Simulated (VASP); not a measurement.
# MoS2 (P6_3/mmc) in VASP: a series of runs

Runs on MoS2. Level: PBE. Tasks: single point.

All numbers are computed with VASP 6.6.1; they aren't measurements. Logs are shortened: lines on timing, memory, paths and dates and some standing lists are left out, and cuts for length are marked.

## Step 1: The cell of the first run

It takes space group P6_3/mmc (No. 194, hexagonal). The conventional cell has a = 3.169 Å, b = 3.169 Å, c = 12.324 Å, α = 90.00°, β = 90.00°, γ = 120.00°. Mo (site symmetry -6m2) has 6 S at 2.41 Å and 6 Mo at 3.17 Å within 3.2 Å. Within 3.2 Å of S (site symmetry 3m) lie 3 Mo at 2.41 Å and 7 S at 3.13 to 3.17 Å.

## Step 2: Single point, PBE

Input file INCAR:

```
  PREC = Accurate
  ENCUT = 500
  EDIFF = 1E-6
  ISMEAR = 1
  SIGMA = 0.135
  LREAL = F
  LASPH = T
  NELM = 120
  ALGO = Normal
  ISIF = 2
  LWAVE = F
  LCHARG = F
  GGA = PE
  NBANDS = 35
  GGA_COMPAT = F
```

Input file KPOINTS:

```
Automatic mesh
0
Gamma
  8 8 2
```

Input file POSCAR:

```
MoS2
1.0
    3.1690000000      0.0000000000      0.0000000000
   -1.5845000000      2.7444345046      0.0000000000
    0.0000000000      0.0000000000     12.3240000000
Mo S
2 4
Direct
    0.3333333333      0.6666666667      0.2500000000
    0.6666666667      0.3333333333      0.7500000000
    0.3333333333      0.6666666667      0.6230000000
    0.3333333333      0.6666666667      0.8770000000
    0.6666666667      0.3333333333      0.1230000000
    0.6666666667      0.3333333333      0.3770000000
```

Potentials or basis: VASP PAW PBE potentials, release 64 (Mo_sv, S).

Launch:

```sh
$ cat potpaw_PBE.64/Mo_sv/POTCAR potpaw_PBE.64/S/POTCAR > POTCAR
$ mpirun -np 1 vasp_std > vasp.out
```

OUTCAR:

```text
PREC = Accurate
   ENCUT = 500
   EDIFF = 1E-6
   ISMEAR = 1
   LREAL = F
   LASPH = T
   NELM = 120
   ISIF = 2
   GGA = PE

 ion  position               nearest neighbor table
   1  0.333  0.667  0.250-   5 2.41   6 2.41   5 2.41   6 2.41   5 2.41   6 2.41
   2  0.667  0.333  0.750-   3 2.41   4 2.41   3 2.41   4 2.41   3 2.41   4 2.41
   3  0.333  0.667  0.623-   2 2.41   2 2.41   2 2.41
   4  0.333  0.667  0.877-   2 2.41   2 2.41   2 2.41
   5  0.667  0.333  0.123-   1 2.41   1 2.41   1 2.41
   6  0.667  0.333  0.377-   1 2.41   1 2.41   1 2.41

  LATTYP: Found a hexagonal cell.
 ALAT       =     3.1690000000
 C/A-ratio  =     3.8889239508

  Lattice vectors:

 A1 = (   3.1690000000,   0.0000000000,   0.0000000000)
 A2 = (  -1.5845000000,   2.7444345046,   0.0000000000)
 A3 = (   0.0000000000,   0.0000000000,  12.3240000000)

Analysis of symmetry for initial positions (statically):
=====================================================================
 Subroutine PRICEL returns:
 Original cell was already a primitive cell.

 Routine SETGRP: Setting up the symmetry group for a
 hexagonal supercell.

 Subroutine GETGRP returns: Found 24 space group operations
 (whereof 12 operations were pure point group operations)
 out of a pool of 24 trial point group operations.

The static configuration has the point symmetry D_3d.
 The point group associated with its full space group is D_6h.

Analysis of symmetry for dynamics (positions and initial velocities):
=====================================================================
 Subroutine PRICEL returns:
 Original cell was already a primitive cell.

 Routine SETGRP: Setting up the symmetry group for a
 hexagonal supercell.

 Subroutine GETGRP returns: Found 24 space group operations
 (whereof 12 operations were pure point group operations)
 out of a pool of 24 trial point group operations.

The dynamic configuration has the point symmetry D_3d.
 The point group associated with its full space group is D_6h.

 Subroutine INISYM returns: Found 24 space group operations
 (whereof 12 operations are pure point group operations),
 and found     1 'primitive' translations

----------------------------------------------------------------------------------------

                                     Primitive cell

  volume of cell :     107.1832

  direct lattice vectors                    reciprocal lattice vectors
     3.169000000  0.000000000  0.000000000     0.315556958  0.182186895  0.000000000
    -1.584500000  2.744434505  0.000000000     0.000000000  0.364373789  0.000000000
     0.000000000  0.000000000 12.324000000     0.000000000  0.000000000  0.081142486

  length of vectors
     3.169000000  3.169000000 12.324000000     0.364373789  0.364373789  0.081142486

  position of ions in fractional coordinates (direct lattice)
     0.333333333  0.666666667  0.250000000
     0.666666667  0.333333333  0.750000000
     0.333333333  0.666666667  0.623000000
     0.333333333  0.666666667  0.877000000
     0.666666667  0.333333333  0.123000000
     0.666666667  0.333333333  0.377000000

  ion indices of the primitive-cell ions
   primitive index   ion index
                 1           1
                 2           2
                 3           3
                 4           4
                 5           5
                 6           6

----------------------------------------------------------------------------------------

 KPOINTS: Automatic mesh

Automatic generation of k-mesh.
 Grid dimensions read from file:
 generate k-points for:    8    8    2

 Generating k-lattice:

  Cartesian coordinates                     Fractional coordinates (reciprocal lattice)
     0.039444620  0.022773362  0.000000000     0.125000000 -0.000000000  0.000000000
     0.000000000  0.045546724  0.000000000     0.000000000  0.125000000  0.000000000
     0.000000000  0.000000000  0.040571243     0.000000000  0.000000000  0.500000000

  Length of vectors
     0.045546724  0.045546724  0.040571243

  Shift w.r.t. Gamma in fractional coordinates (k-lattice)
     0.000000000  0.000000000  0.000000000

 Subroutine IBZKPT returns following result:
 ===========================================

 Found     20 irreducible k-points:

 Following reciprocal coordinates:
            Coordinates               Weight
  0.000000  0.000000  0.000000      1.000000
  0.125000  0.000000  0.000000      6.000000
  0.250000  0.000000  0.000000      6.000000
  0.375000 -0.000000  0.000000      6.000000
  0.500000  0.000000  0.000000      3.000000
  0.125000  0.125000  0.000000      6.000000
[... 12 lines left out ...]
  0.250000  0.250000  0.500000      6.000000
  0.375000  0.250000  0.500000      6.000000
   k-points           NKPTS =     20   k-points in BZ     NKDIM =     20   number of bands    NBANDS=     35
   number of dos      NEDOS =    301   number of ions     NIONS =      6
   total plane-waves  NPLWV =  51840
   dimension x,y,z NGX =    24 NGY =   24 NGZ =   90
   dimension x,y,z NGXF=    48 NGYF=   48 NGZF=  180
   ions per type =               2   4
   NGX,Y,Z   is equivalent  to a cutoff of  12.59, 12.59, 12.14 a.u.
   NGXF,Y,Z  is equivalent  to a cutoff of  25.18, 25.18, 24.28 a.u.
 SYSTEM =  unknown system
   PREC   = accura    normal or accurate (medium, high low for compatibility)
   ISTART =      0    job   : 0-new  1-cont  2-samecut
   ICHARG =      2    charge: 1-file 2-atom 10-const
   ISPIN  =      1    spin polarized calculation?
   LNONCOLLINEAR =      F non collinear calculations
   LSORBIT =      F    spin-orbit coupling
   LASPH  =      T    aspherical Exc in radial PAW
   ENCUT  =  500.0 eV  36.75 Ry    6.06 a.u.   5.78  5.78 22.47*2*pi/ulx,y,z
   NELM   =    120;   NELMIN=  2; NELMDL= -5     # of ELM steps
   EDIFF  = 0.1E-05   stopping-criterion for ELM
   LREAL  =      F    real-space projection
   EDIFFG = 0.1E-04   stopping-criterion for IOM
   NSW    =      0    number of steps for IOM
   IBRION =     -1    ionic relax: 0-MD 1-quasi-New 2-CG
   NFREE  =      0    steps in history (QN), initial steepest desc. (CG)
   ISIF   =      2    stress and relaxation
   ISYM   =      2    0-nonsym 1-usesym 2-fastsym
   POTIM  = 0.5000    time-step for ionic-motion
   TEBEG  =    0.0;   TEEND  =   0.0 temperature during run
   PSTRESS=    0.0 pullay stress
   NELECT =      52.0000    total number of electrons
   NUPDOWN=      -1.0000    fix difference up-down
   EMIN   =  10.00;   EMAX   =-10.00  energy-range for DOS
   EFERMI =   0.00;   METHOD = LEGACY
   ISMEAR =     1;   SIGMA  =   0.14  broadening in eV -4-tet -1-fermi 0-gaus
   EFERMI_NEDOS =   21; number of points for ismear=-14 and -15
   IALGO  =     38    algorithm
   IMIX   =      4    mixing-type and parameters
     AMIX     =   0.40;   BMIX     =  1.00
     AMIX_MAG =   1.60;   BMIX_MAG =  1.00
  volume/ion in A,a.u.               =      17.86       120.55
  Fermi-wavevector in a.u.,A,eV,Ry     =   1.286373  2.430893 22.514325  1.654756
  Thomas-Fermi vector in A             =   2.418452
   LORBIT       =      0    0 simple, 1 ext, 2 COOP (PROOUT), +10 PAW based schemes
   GGA     = PE    functional components
   LHFCALC =     F    Hartree Fock is set to
   AEXX    =    0.0000 exact exchange contribution
   IVDW    =     0    specifies the selected vdW correction
   LEPSILON=     F    determine dielectric tensor
   LRPA    =     F    only Hartree local field effects (RPA)
 non-spin polarized calculation
 Methfessel and Paxton  Order N= 1 SIGMA  =   0.14
  energy-cutoff  :      500.00
  volume of cell :      107.18
 maximum number of plane-waves:      2744
 NGX is ok and might be reduce to    24

 number of electron      51.9999989 magnetization

 Free energy of the ion-electron system (eV)
  ---------------------------------------------------
  ext. energy  EPLUGINS =         0.00000000
  ---------------------------------------------------
  free energy    TOTEN  =       -43.61310733 eV

  energy without entropy =      -43.61317094  energy(sigma->0) =      -43.61312853

 E-fermi :   7.5978     XC(G=0): -10.8174

 val. band max:        7.4844452292   @ k =   0.0000   0.0000   0.0000
 cond. band min:       8.4784051431   @ k =   0.2500   0.1250   0.0000
 fundamental gap:      0.9939599139
 Fermi energy:         7.5977655109

 k-point     1 :       0.0000    0.0000    0.0000
  band No.  band energies     occupation
      1     -54.0200      2.00000
      2     -54.0200      2.00000
      3     -28.1690      2.00000
      4     -28.1690      2.00000
      5     -27.9499      2.00000
      6     -27.9499      2.00000
[... 27 lines left out ...]
     34       9.9297     -0.00000
     35      13.0546      0.00000

 k-point     2 :       0.1250    0.0000    0.0000
  band No.  band energies     occupation
      1     -54.0142      2.00000
      2     -54.0142      2.00000
      3     -28.1576      2.00000
      4     -28.1576      2.00000
      5     -28.0080      2.00000
      6     -28.0080      2.00000
[... 27 lines left out ...]
     34      10.0292     -0.00000
     35      14.0610      0.00000

 k-point     3 :       0.2500    0.0000    0.0000
  band No.  band energies     occupation
      1     -54.0003      2.00000
      2     -54.0002      2.00000
      3     -28.1462      2.00000
      4     -28.1462      2.00000
      5     -28.1300      2.00000
      6     -28.1300      2.00000
[... 27 lines left out ...]
     34      10.7405      0.00000
     35      14.9123      0.00000
[... 571 lines left out ...]
 k-point    19 :       0.2500    0.2500    0.5000
  band No.  band energies     occupation
      1     -53.9804      2.00000
      2     -53.9804      2.00000
      3     -28.2655      2.00000
      4     -28.2655      2.00000
      5     -28.1133      2.00000
      6     -28.1133      2.00000
[... 27 lines left out ...]
     34      11.4748      0.00000
     35      14.4631      0.00000

 k-point    20 :       0.3750    0.2500    0.5000
  band No.  band energies     occupation
      1     -53.9762      2.00000
      2     -53.9762      2.00000
      3     -28.2701      2.00000
      4     -28.2701      2.00000
      5     -28.1578      2.00000
      6     -28.1578      2.00000
[... 27 lines left out ...]
     34      11.5825      0.00000
     35      13.9969      0.00000

------------------------ aborting loop because EDIFF is reached ----------------------------------------

  FORCE on cell =-STRESS in cart. coord.  units (eV):
  Direction    XX          YY          ZZ          XY          YZ          ZX
  --------------------------------------------------------------------------------------
  -------------------------------------------------------------------------------------
  Total        1.1599283      1.1599283      1.4013319      0.0000000      0.0000000      0.0000000
  in kB       17.3386354     17.3386354     20.9471430      0.0000000      0.0000000      0.0000000
  external PRESSURE =      18.5414713 kB  Pullay stress =       0.0000000 kB

 VOLUME and BASIS-vectors are now :
 -----------------------------------------------------------------------------
  energy-cutoff  :      500.00
  volume of cell :      107.18
      direct lattice vectors                 reciprocal lattice vectors
     3.169000000  0.000000000  0.000000000     0.315556958  0.182186895  0.000000000
    -1.584500000  2.744434505  0.000000000     0.000000000  0.364373789  0.000000000
     0.000000000  0.000000000 12.324000000     0.000000000  0.000000000  0.081142486

 POSITION                                       TOTAL-FORCE (eV/Angst)
 -----------------------------------------------------------------------------------
     -0.00000      1.82962      3.08100         0.000000     -0.000000     -0.000000
      1.58450      0.91481      9.24300        -0.000000      0.000000     -0.000000
     -0.00000      1.82962      7.67785        -0.000000     -0.000000      0.077641
     -0.00000      1.82962     10.80815        -0.000000      0.000000     -0.077641
      1.58450      0.91481      1.51585         0.000000     -0.000000      0.077641
      1.58450      0.91481      4.64615         0.000000     -0.000000     -0.077641
 -----------------------------------------------------------------------------------
    total drift:                               -0.000000      0.000000     -0.000000

  FREE ENERGIE OF THE ION-ELECTRON SYSTEM (eV)
  ---------------------------------------------------
  free  energy   TOTEN  =       -43.6131073276 eV

  energy  without entropy=      -43.6131709430  energy(sigma->0) =      -43.61312853
```

Run time: 72 s. Hardware: 1 thread of AMD EPYC 7R43 (Zen 3), shared host; peak memory 0.2 GiB.

What came out:

```yaml
Free_energy: -43.6131 eV
Pressure: 1.9 GPa
Largest_force: 0.078 eV/Å
Band_gap_on_the_k_mesh: 0.99 eV (least direct gap 1.94 eV)
```

Forces on the atoms (eV/Å):
```
Mo   0.000  0.000  0.000
Mo   0.000  0.000  0.000
S    0.000  0.000  0.078
S    0.000  0.000 -0.078
S    0.000  0.000  0.078
S    0.000  0.000 -0.078
```

Levels at points of the mesh, in eV from the valence-band top:
| k point | band 22 | band 23 | band 24 | band 25 | band 26 | band 27 | band 28 | band 29 | band 30 | band 31 |
| --- | --- | --- | --- | --- | --- | --- | --- | --- | --- | --- |
| (0.00, 0.00, 0.00) | -2.12 | -2.12 | -1.18 | -1.14 | 0.00 | 2.11 | 2.11 | 2.14 | 2.14 | 2.27 |
| (0.50, 0.00, 0.00) | -2.48 | -1.72 | -1.52 | -1.39 | -1.27 | 1.61 | 1.66 | 2.01 | 2.27 | 2.87 |
| (0.00, 0.00, 0.50) | -2.14 | -2.14 | -2.14 | -0.26 | -0.26 | 2.11 | 2.11 | 2.11 | 2.11 | 2.37 |
| (0.50, 0.00, 0.50) | -2.62 | -1.62 | -1.62 | -1.32 | -1.32 | 1.64 | 1.64 | 2.15 | 2.15 | 3.24 |

Caveat: this functional lacks dispersion, which binds layers or chains, so the pressure and a relaxed spacing across them are unreliable.

## Step 3: Single point, PBE

Input file INCAR:

```
SYSTEM = MoS2
PREC = Accurate ; ENCUT = 500
EDIFF = 1E-6 ; ISMEAR = 1
SIGMA = 0.135 ; LREAL = .FALSE.
LASPH = .TRUE. ; NELM = 120
ALGO = Normal ; ISIF = 2
LWAVE = .FALSE. ; LCHARG = .FALSE.
GGA = PE ; NBANDS = 35
GGA_COMPAT = .FALSE.
```

Input file KPOINTS:

```
regular mesh
0
G
  8 8 2
  0 0 0
```

POSCAR is that of step 2.

Potentials or basis: VASP PAW PBE potentials, release 64 (Mo_sv, S).

Launch:

```sh
$ cat potpaw_PBE.64/Mo_sv/POTCAR potpaw_PBE.64/S/POTCAR > POTCAR
$ mpirun -np 1 vasp_std > vasp.out
```

It took 71 s on 1 thread of AMD EPYC 7R43 (Zen 3), shared host; peak memory 0.2 GiB.

The run converged. Its results:

| Quantity | Value |
| --- | --- |
| Free energy | -43.6131 eV |
| Pressure | 1.9 GPa |
| Largest force | 0.078 eV/Å |
| Band gap on the k mesh | 0.99 eV (least direct gap 1.94 eV) |

Forces on the atoms (eV/Å):
```
Mo   0.000  0.000  0.000
Mo   0.000  0.000  0.000
S    0.000  0.000  0.078
S    0.000  0.000 -0.078
S    0.000  0.000  0.078
S    0.000  0.000 -0.078
```

Stress tensor (GPa, compression positive):
```
1.73 0.00 0.00
0.00 1.73 0.00
0.00 0.00 2.09
```

Levels at points of the mesh, in eV from the valence-band top:
| k point | band 24 | band 25 | band 26 | band 27 | band 28 | band 29 |
| --- | --- | --- | --- | --- | --- | --- |
| (0.00, 0.00, 0.00) | -1.18 | -1.14 | 0.00 | 2.11 | 2.11 | 2.14 |
| (0.50, 0.00, 0.00) | -1.52 | -1.39 | -1.27 | 1.61 | 1.66 | 2.01 |
| (0.00, 0.00, 0.50) | -2.14 | -0.26 | -0.26 | 2.11 | 2.11 | 2.11 |
| (0.50, 0.00, 0.50) | -1.62 | -1.32 | -1.32 | 1.64 | 1.64 | 2.15 |

Caveat: this functional lacks dispersion, which binds layers or chains, so the pressure and a relaxed spacing across them are unreliable. PBE gaps usually lie below the measured ones, often by a third to a half.

## Step 4: Single point, PBE

Changes to INCAR since step 3:

```diff
@@ -3,3 +3,3 @@
 EDIFF = 1E-6 ; ISMEAR = 1
-SIGMA = 0.135 ; LREAL = .FALSE.
+SIGMA = 0.1 ; LREAL = .FALSE.
 LASPH = .TRUE. ; NELM = 120
```

Input file KPOINTS:

```
Automatic mesh
0
G
  8 8 2
  0 0 0
```

POSCAR is that of step 3.

Launch:

```sh
$ cat potpaw_PBE.64/Mo_sv/POTCAR potpaw_PBE.64/S/POTCAR > POTCAR
$ mpirun -np 1 vasp_std > vasp.out
```

Run time: 63 s. Hardware: 1 thread of AMD EPYC 7R43 (Zen 3), shared host; peak memory 0.2 GiB.

It converged, with:

| Item | Value |
| --- | --- |
| Free energy | -43.6131 eV |
| Pressure | 1.9 GPa |
| Largest force | 0.078 eV/Å |
| Band gap on the k mesh | 0.99 eV (least direct gap 1.94 eV) |

Forces in eV/Å, atoms in the order of the input:
```
Mo   0.000  0.000  0.000
Mo   0.000  0.000  0.000
S    0.000  0.000  0.078
S    0.000  0.000 -0.078
S    0.000  0.000  0.078
S    0.000  0.000 -0.078
```

Stress tensor (GPa, compression positive):
```
1.73 0.00 0.00
0.00 1.73 0.00
0.00 0.00 2.09
```

Levels at points of the mesh, in eV from the valence-band top:
```
           k point  band 23  band 24  band 25  band 26  band 27  band 28  band 29  band 30
(0.00, 0.00, 0.00)    -2.12    -1.18    -1.14     0.00     2.11     2.11     2.14     2.14
(0.50, 0.00, 0.00)    -1.72    -1.52    -1.39    -1.27     1.61     1.66     2.01     2.27
(0.00, 0.00, 0.50)    -2.14    -2.14    -0.26    -0.26     2.11     2.11     2.11     2.11
(0.50, 0.00, 0.50)    -1.62    -1.62    -1.32    -1.32     1.64     1.64     2.15     2.15
```

Caveat: this functional lacks dispersion, which binds layers or chains, so the pressure and a relaxed spacing across them are unreliable. A k mesh can miss the band edges.

## Step 5: Single point, PBE

Input file INCAR:

```
ALGO     = Normal         # electronic algorithm
EDIFF    = 1E-6           # SCF threshold, eV
ENCUT    = 500            # plane-wave cutoff, eV
GGA      = PE             # functional
GGA_COMPAT= False        
ISIF     = 2              # what is computed and relaxed
ISMEAR   = 1              # smearing method
LASPH    = True           # aspherical terms in the spheres
LCHARG   = False          # write CHGCAR
LREAL    = False          # projectors in reciprocal space
LWAVE    = False          # write WAVECAR
NBANDS   = 35             # bands
NELM     = 120            # most SCF steps
PREC     = Accurate       # precision mode
SIGMA    = 0.05           # smearing width, eV
```

Input file KPOINTS:

```
k-points
0
Gamma
  8 8 2
```

POSCAR is that of step 4.

Launch:

```sh
$ cat potpaw_PBE.64/Mo_sv/POTCAR potpaw_PBE.64/S/POTCAR > POTCAR
$ mpirun -np 1 vasp_std > vasp.out
```

Run time: 86 s. Hardware: 1 thread of AMD EPYC 7R43 (Zen 3), shared host; peak memory 0.19 GiB.

Results (log left out):

```yaml
Free_energy: -43.6131 eV
Pressure: 1.9 GPa
Largest_force: 0.078 eV/Å
Band_gap_on_the_k_mesh: 0.99 eV (least direct gap 1.94 eV)
```

Forces on the atoms (eV/Å):
```
Mo   0.000  0.000  0.000
Mo   0.000  0.000  0.000
S    0.000  0.000  0.078
S    0.000  0.000 -0.078
S    0.000  0.000  0.078
S    0.000  0.000 -0.078
```

Stress tensor (GPa, compression positive):
```
1.73 0.00 0.00
0.00 1.73 0.00
0.00 0.00 2.09
```

Levels at points of the mesh, in eV from the valence-band top:
```
           k point  band 22  band 23  band 24  band 25  band 26  band 27  band 28  band 29  band 30  band 31
(0.00, 0.00, 0.00)    -2.12    -2.12    -1.18    -1.14     0.00     2.11     2.11     2.14     2.14     2.27
(0.50, 0.00, 0.00)    -2.48    -1.72    -1.52    -1.39    -1.27     1.61     1.66     2.01     2.27     2.87
(0.00, 0.00, 0.50)    -2.14    -2.14    -2.14    -0.26    -0.26     2.11     2.11     2.11     2.11     2.37
(0.50, 0.00, 0.50)    -2.62    -1.62    -1.62    -1.32    -1.32     1.64     1.64     2.15     2.15     3.24
```

Caveat: this functional lacks dispersion, which binds layers or chains, so the pressure and a relaxed spacing across them are unreliable. A k mesh can miss the band edges.

## Step 6: The runs side by side

```csv
smearing,gap on the mesh (eV),pressure (GPa),largest force (eV/Å)
methfessel-paxton 0.135 eV,0.99,1.9,0.08
methfessel-paxton 0.1 eV,0.99,1.9,0.08
methfessel-paxton 0.05 eV,0.99,1.9,0.08
```

Alike in all rows: task single point; level PBE; potentials or basis VASP PAW PBE potentials, release 64 (Mo_sv, S); no spin polarisation; cell as given; k mesh 8 × 8 × 2; cutoff (eV) 500.

Caveats: this functional lacks dispersion, which binds layers or chains, so the pressure and a relaxed spacing across them are unreliable.

Absolute energies hang on the potentials; compare differences alone.
